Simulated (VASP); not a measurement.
# NaTiF2 (P1) in VASP: single point with PBE+U

Aim: the single point of NaTiF2 with PBE+U.

All numbers are computed with VASP 6.6.1; they aren't measurements. Logs are shortened: lines on timing, memory, paths and dates and some standing lists are left out, and cuts for length are marked.

### Step 1. The cell of the first run

The typed cell holds 4 atoms: a = 3.060 Å, b = 3.066 Å, c = 6.454 Å, α = 75.85°, β = 90.31°, γ = 61.05°.

### Step 2. Single point, PBE+U

Input file POSCAR:

```
NaTiF2
1.0
    1.5529880000      2.6370660000     -0.0010690000
   -1.5584230000      2.6402040000      0.0069460000
   -1.5724610000      0.8878210000      6.1957200000
Ti Na F
1 1 2
Direct
    0.0017990000      0.9975990000      0.0030320000
    0.4782790000      0.9872830000      0.5164720000
    0.2311600000      0.4574230000      0.8121520000
    0.7295780000      0.5724440000      0.1837850000
```

Input file INCAR.step1:

```
ALGO     = Normal         # electronic algorithm
EDIFF    = 1E-6           # SCF threshold, eV
ENCUT    = 970            # plane-wave cutoff, eV
GGA      = PE             # functional
GGA_COMPAT= F            
ISIF     = 2              # what is computed and relaxed
ISMEAR   = -5             # smearing method
LASPH    = T              # aspherical terms in the spheres
LCHARG   = T              # write CHGCAR
LDAU     = T              # DFT+U
LDAUJ    = 0 0 0        
LDAUL    = 2 -1 -1        # shell
LDAUPRINT= 1            
LDAUTYPE = 2            
LDAUU    = 3.24 0 0       # U, eV
LMAXMIX  = 4              # l up to which the mixer works
LORBIT   = 11             # projections on sites
LREAL    = F              # projectors in reciprocal space
LWAVE    = F              # write WAVECAR
NBANDS   = 26             # bands
NEDOS    = 2001           # points of the DOS
NELM     = 200            # most SCF steps
PREC     = Accurate       # precision mode
SIGMA    = 0.1            # smearing width, eV
```

Input file KPOINTS.step1:

```
k-points
0
Gamma
  7 7 3
```

Input file INCAR.step2:

```
ALGO     = Normal         # electronic algorithm
EDIFF    = 1E-6           # SCF threshold, eV
ENCUT    = 970            # plane-wave cutoff, eV
GGA      = PE             # functional
GGA_COMPAT= F            
ICHARG   = 11             # starting density
ISIF     = 2              # what is computed and relaxed
ISMEAR   = -5             # smearing method
LASPH    = T              # aspherical terms in the spheres
LCHARG   = F              # write CHGCAR
LDAU     = T              # DFT+U
LDAUJ    = 0 0 0        
LDAUL    = 2 -1 -1        # shell
LDAUPRINT= 1            
LDAUTYPE = 2            
LDAUU    = 3.24 0 0       # U, eV
LMAXMIX  = 4              # l up to which the mixer works
LORBIT   = 11             # projections on sites
LREAL    = F              # projectors in reciprocal space
LWAVE    = F              # write WAVECAR
NEDOS    = 1001           # points of the DOS
NELM     = 200            # most SCF steps
PREC     = Accurate       # precision mode
SIGMA    = 0.1            # smearing width, eV
```

Input file KPOINTS.step2:

```
k-points
0
Gamma
  11 11 5
```

Potentials or basis: VASP PAW PBE potentials, release 64 (Ti_sv, Na_sv, F).

The run is started by

```bash
$ cat potpaw_PBE.64/Ti_sv/POTCAR potpaw_PBE.64/Na_sv/POTCAR potpaw_PBE.64/F/POTCAR > POTCAR
$ cp INCAR.step1 INCAR
$ cp KPOINTS.step1 KPOINTS
$ mpirun -np 1 vasp_std > vasp.out
$ cp INCAR.step2 INCAR
$ cp KPOINTS.step2 KPOINTS
$ mpirun -np 1 vasp_std > vasp.out
```

OUTCAR:

```text
EDIFF = 1E-6
   ENCUT = 970
   GGA = PE
   ICHARG = 11
   ISIF = 2
   ISMEAR = -5
   LASPH = T
   LORBIT = 11
   LREAL = F
   NELM = 200
   PREC = Accurate

 ion  position               nearest neighbor table
   1  0.002  0.998  0.003-   4 2.02   3 2.03   4 2.11   3 2.15   4 2.18   3 2.23
   2  0.478  0.987  0.516-
   3  0.231  0.457  0.812-   1 2.03   1 2.15   1 2.23
   4  0.730  0.572  0.184-   1 2.02   1 2.11   1 2.18

  LATTYP: Found a triclinic cell.
 ALAT       =     3.1114229057
 B/A-ratio  =     0.9853515366
 C/A-ratio  =     2.0689221245
 COS(alpha) =     0.0009937140
 COS(beta)  =     0.2364522951
 COS(gamma) =     0.5091899662

  Lattice vectors:

 A1 = (  -3.1114110000,   0.0031380000,   0.0080150000)
 A2 = (  -1.5584230000,   2.6402040000,   0.0069460000)
 A3 = (  -1.5389500000,  -0.8846830000,  -6.1877050000)

Analysis of symmetry for initial positions (statically):
=====================================================================
 Subroutine PRICEL returns:
 Original cell was already a primitive cell.

 Routine SETGRP: Setting up the symmetry group for a
 triclinic supercell.

 Subroutine GETGRP returns: Found  1 space group operations
 (whereof  1 operations were pure point group operations)
 out of a pool of  2 trial point group operations.

The static configuration has the point symmetry C_1 .

Analysis of symmetry for dynamics (positions and initial velocities):
=====================================================================
 Subroutine PRICEL returns:
 Original cell was already a primitive cell.

 Routine SETGRP: Setting up the symmetry group for a
 triclinic supercell.

 Subroutine GETGRP returns: Found  1 space group operations
 (whereof  1 operations were pure point group operations)
 out of a pool of  2 trial point group operations.

The dynamic configuration has the point symmetry C_1 .

 Subroutine INISYM returns: Found  1 space group operations
[... 162 lines left out ...]
  0.0003 -0.1648 -0.0241 -0.0014  0.2988

 occupancies and eigenvectors

  o =  0.0654  v =  0.7064 -0.0157 -0.0105  0.7075 -0.0087  0.0000  0.0000  0.0000  0.0000  0.0000      0.0000  0.0000  0.0000  0.0000  0.0000  0.0000  0.0000  0.0000  0.0000  0.0000
  o =  0.0654  v =  0.0000  0.0000  0.0000  0.0000  0.0000  0.7064 -0.0157 -0.0105  0.7075 -0.0087      0.0000  0.0000  0.0000  0.0000  0.0000  0.0000  0.0000  0.0000  0.0000  0.0000
  o =  0.0900  v =  0.0142  0.4899  0.7331  0.0134  0.4714  0.0000  0.0000  0.0000  0.0000  0.0000      0.0000  0.0000  0.0000  0.0000  0.0000  0.0000  0.0000  0.0000  0.0000  0.0000
  o =  0.0900  v =  0.0000  0.0000  0.0000  0.0000  0.0000  0.0142  0.4899  0.7331  0.0134  0.4714      0.0000  0.0000  0.0000  0.0000  0.0000  0.0000  0.0000  0.0000  0.0000  0.0000
  o =  0.0940  v = -0.0066 -0.6118  0.6746 -0.0020 -0.4130  0.0000  0.0000  0.0000  0.0000  0.0000      0.0000  0.0000  0.0000  0.0000  0.0000  0.0000  0.0000  0.0000  0.0000  0.0000
  o =  0.0940  v =  0.0000  0.0000  0.0000  0.0000  0.0000 -0.0066 -0.6118  0.6746 -0.0020 -0.4130      0.0000  0.0000  0.0000  0.0000  0.0000  0.0000  0.0000  0.0000  0.0000  0.0000
  o =  0.3566  v =  0.0000  0.0000  0.0000  0.0000  0.0000 -0.7075 -0.0150 -0.0041  0.7062  0.0233      0.0000  0.0000  0.0000  0.0000  0.0000  0.0000  0.0000  0.0000  0.0000  0.0000
  o =  0.3566  v = -0.7075 -0.0150 -0.0041  0.7062  0.0233  0.0000  0.0000  0.0000  0.0000  0.0000      0.0000  0.0000  0.0000  0.0000  0.0000  0.0000  0.0000  0.0000  0.0000  0.0000
  o =  0.4328  v =  0.0170 -0.6207 -0.0860 -0.0225  0.7788  0.0000  0.0000  0.0000  0.0000  0.0000      0.0000  0.0000  0.0000  0.0000  0.0000  0.0000  0.0000  0.0000  0.0000  0.0000
  o =  0.4328  v =  0.0000  0.0000  0.0000  0.0000  0.0000  0.0170 -0.6207 -0.0860 -0.0225  0.7788      0.0000  0.0000  0.0000  0.0000  0.0000  0.0000  0.0000  0.0000  0.0000  0.0000

 number of electron      34.9999997 magnetization

 Free energy of the ion-electron system (eV)
  ---------------------------------------------------
  ext. energy  EPLUGINS =         0.00000000
  ---------------------------------------------------
  free energy    TOTEN  =       -17.09766150 eV

  energy without entropy =      -17.09766150  energy(sigma->0) =      -17.09766150

 E-fermi :   7.4479     XC(G=0): -10.1844

 val. band max:        7.4920055888   @ k =  -0.3636  -0.0909   0.4000
 cond. band min:       7.3801996710   @ k =   0.0000   0.0000   0.4000
 fundamental gap:     -0.1118059178
 Fermi energy:         7.4478747344

 k-point     1 :       0.0000    0.0000    0.0000
  band No.  band energies     occupation
      1     -51.1866      2.00000
      2     -46.6538      2.00000
      3     -27.9451      2.00000
      4     -27.2836      2.00000
      5     -27.1685      2.00000
      6     -20.4867      2.00000
[... 565 lines left out ...]
     20       9.4217      0.00000
     21      10.0801      0.00000

 [... further k-points ...]

------------------------ aborting loop because EDIFF is reached ----------------------------------------

  FORCE on cell =-STRESS in cart. coord.  units (eV):
  Direction    XX          YY          ZZ          XY          YZ          ZX
  --------------------------------------------------------------------------------------
  -------------------------------------------------------------------------------------
  Total        2.4283941      5.6547822      5.3358779      0.0066472     -1.5457509      0.0689622
  in kB       76.5516956    178.2590254    168.2060164      0.2095437    -48.7276158      2.1739375
  external PRESSURE =     141.0055791 kB  Pullay stress =       0.0000000 kB

 VOLUME and BASIS-vectors are now :
 -----------------------------------------------------------------------------
  energy-cutoff  :      970.00
  volume of cell :       50.82
      direct lattice vectors                 reciprocal lattice vectors
     1.552988000  2.637066000 -0.001069000     0.321729270  0.189762609  0.054462032
    -1.558423000  2.640204000  0.006946000    -0.321486744  0.189281891 -0.108715985
    -1.572461000  0.887821000  6.195720000     0.000415928 -0.000179462  0.161533020

 POSITION                                       TOTAL-FORCE (eV/Angst)
 -----------------------------------------------------------------------------------
     -1.55666      2.64130      0.02571        -0.598886     -0.134863     -0.136518
     -1.60798      4.32642      3.20626         0.000727      0.004100     -0.135750
     -1.63095      2.53832      5.03480         0.259226      0.827116     -1.264427
     -0.04808      3.59848      1.14188         0.338933     -0.696352      1.536695
 -----------------------------------------------------------------------------------
    total drift:                                0.002169      0.001343      0.000264

  FREE ENERGIE OF THE ION-ELECTRON SYSTEM (eV)
  ---------------------------------------------------
  free  energy   TOTEN  =       -17.0976615042 eV

  energy  without entropy=      -17.0976615042  energy(sigma->0) =      -17.09766150

 total charge

# of ion       s       p       d       tot
------------------------------------------
    1        2.124   6.090   2.030  10.245
    2        1.956   5.594   0.000   7.550
    3        1.743   4.382   0.000   6.124
    4        1.743   4.384   0.000   6.126
--------------------------------------------------
tot          7.566  20.449   2.030  30.046
```

OSZICAR.step1:

```text
N       E                     dE             d eps       ncg     rms          rms(c)
DAV:   1     0.615367179462E+03    0.61537E+03   -0.26302E+04  3848   0.232E+03
[... 20 lines left out ...]
DAV:  22    -0.171189957808E+02    0.49704E-05   -0.13531E-04  4400   0.476E-02    0.564E-03
DAV:  23    -0.171189823263E+02    0.13455E-04   -0.22201E-04  4518   0.628E-02    0.271E-03
DAV:  24    -0.171189548007E+02    0.27526E-04   -0.55030E-05  4700   0.298E-02    0.119E-03
DAV:  25    -0.171189634709E+02   -0.86702E-05   -0.35412E-06  3116   0.117E-02    0.721E-04
DAV:  26    -0.171189701571E+02   -0.66863E-05   -0.65925E-06  2208   0.104E-02    0.317E-04
DAV:  27    -0.171189718781E+02   -0.17210E-05   -0.25903E-07  2014   0.349E-03    0.149E-04
DAV:  28    -0.171189714154E+02    0.46269E-06   -0.73713E-08  1986   0.144E-03
   1 F= -.17118971E+02 E0= -.17118971E+02  d E =0.000000E+00
```

Run time: 15 min. Hardware: 1 thread of Intel Xeon Platinum 8488C (Sapphire Rapids), shared host; peak memory 0.87 GiB.

What came out:

```
Valence electrons inside the program's atomic spheres : Ti 10.24; Na 7.55; F 6.12, 6.13
```

Levels at points of the mesh, in eV from the Fermi level:
```tsv
k point	band 15	band 16	band 17	band 18	band 19	band 20
(0.00, 0.00, 0.00)	-8.44	-8.41	-2.59	-0.37	-0.08	0.32
```

Eigenvalues of the final occupation matrices:
| site | spin | trace | eigenvalues |
| --- | --- | --- | --- |
| site 1 d | 1 | 1.04 | 0.07 0.09 0.09 0.36 0.43 |
| site 1 d | 2 | 1.04 | 0.07 0.09 0.09 0.36 0.43 |

Caveat: an odd number of electrons without spin polarisation forces a metal; a magnetic or distorted state may lie lower; U without spin polarisation on a metal has little footing; tetrahedron occupations give inexact forces and stress in metals.
